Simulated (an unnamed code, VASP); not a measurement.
YPd3 in VASP and in the unnamed code

```
Y Pd
1.0
     4.09992    0.00000    0.00000
     0.00000    4.09992    0.00000
     0.00000    0.00000    4.09992
Y Pd
1 3
Direct
  0.00000 0.00000 0.00000
  0.50000 0.50000 0.00000
  0.50000 0.00000 0.50000
  0.00000 0.50000 0.50000
```

Alike in both runs: task electric field gradients; functional PBEsol; k mesh 10 × 10 × 10; occupations fermi-dirac, width 0.05 eV; no spin polarisation.

|  | VASP | unnamed code |
| --- | --- | --- |
| version | VASP 6.6.1 | unnamed code |
| potentials or method | VASP PAW PBE potentials, release 64 (Y_sv, Pd), cutoff 520 eV | all-electron PAW with datasets made for the crystal, scalar-relativistic |

```tsv
	VASP	unnamed code	unnamed code less VASP
pressure (GPa)	-4.4	-4.3	+0.08
size of Vzz on the site where it differs most (V/Å²)	54.1	82.6	+28.53
```

VASP's potentials were made for PBE, not for PBEsol. The unnamed code ran all-electron here, and VASP with PAW potentials.

Run times:

- unnamed code: 40 s of wall time on 1 thread of an Arm Neoverse V2, started by `dft run input.yaml --threads 1 --pin off --max-ram 4096MiB --backend cpu --events-out ev --progress --plain --runs-dir out`.

Each run was timed once on a shared host, so it is rough. A time includes anything else that the run computed. The unnamed code was a development build. These times show the scale of the cost.
